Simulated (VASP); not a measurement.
Set up this calculation in VASP 6.6.1, as the native input.

| Item | Value |
| --- | --- |
| Task | single point |
| Functional | HSE06 |
| Potentials or basis | VASP PAW PBE potentials, release 64 (Mo_sv, Te) |
| Cutoff | 520 eV |
| k mesh | 6 × 6 × 1 |
| Occupations | gaussian, width 0.01 eV |
| Spin | no spin polarisation |
| Dipole correction | yes |
| Grid for exact exchange (PRECFOCK) | Normal |
| Further INCAR settings | ALGO = Normal; EDIFF = 1e-07; NBANDS = 20 |
| Share of exact exchange | 0.25 |
| Screening parameter | 0.2079 1/Å |

System: Te2Mo, a slab with vacuum.

```xyz
3
Lattice="3.7038 0.0000 0.0000 -1.8519 3.2076 0.0000 0.0000 0.0000 31.5342" Properties=species:S:1:pos:R:3 pbc="T T T"
Mo    0.0000    2.1384    9.0000
Te    1.8519    1.0692   10.7416
Te    1.8519    1.0692    7.2584
```

This cell differs from its parent crystal: strain +4.0%.

One way to write it, as run:

POSCAR

```
Te2Mo
1.0
    3.7038156058      0.0000000000      0.0000000000
   -1.8519078029      3.2075984055      0.0000000000
    0.0000000000      0.0000000000     31.5341825584
Mo Te
1 2
Direct
    0.3333333333      0.6666666667      0.2854045759
    0.6666666667      0.3333333333      0.3406346220
    0.6666666667      0.3333333333      0.2301745298
```

INCAR.step1

```
SYSTEM = Te2Mo
ALGO = Normal
DIPOL = 0.5 0.5 0.285
EDIFF = 1E-5
ENCUT = 520
GGA = PE
IDIPOL = 3
ISIF = 2
ISMEAR = 0
LASPH = .True.
LCHARG = .False.
LDIPOL = .True.
LREAL = .False.
LWAVE = .True.
NBANDS = 20
NELM = 100
PREC = Accurate
SIGMA = 0.01
```

INCAR.step2

```
SYSTEM = Te2Mo
ALGO = Normal
DIPOL = 0.5 0.5 0.285
EDIFF = 1E-7
ENCUT = 520
GGA = PE
HFSCREEN = 0.2079
IDIPOL = 3
ISIF = 2
ISMEAR = 0
ISTART = 1
LASPH = .True.
LCHARG = .False.
LDIPOL = .True.
LHFCALC = .True.
LREAL = .False.
LWAVE = .False.
NBANDS = 20
NELM = 100
PREC = Accurate
PRECFOCK = Normal
SIGMA = 0.01
```

KPOINTS

```
k-points
0
Gamma
  6 6 1
  0 0 0
```

Potentials or basis: VASP PAW PBE potentials, release 64 (Mo_sv, Te).

Run with:

```sh
$ cat potpaw_PBE.64/Mo_sv/POTCAR potpaw_PBE.64/Te/POTCAR > POTCAR
$ cp INCAR.step1 INCAR
$ mpirun -np 1 vasp_std > vasp.out
$ cp INCAR.step2 INCAR
$ mpirun -np 1 vasp_std > vasp.out
```

Results of the run:

The largest force is 0.276 eV/Å and the band gap on the k mesh is 1.11 eV.

Caveat: the cell differs from its parent crystal (strain +4.0%); the PAW data sets were made with another functional, which shifts forces and pressure a little; spin-orbit coupling is left out, which moves the levels of the heavy elements.

Wall time 110 min on 1 thread of Oxide Virtual Turin-like Processor, with other jobs on the host, peak memory 0.64 GiB.
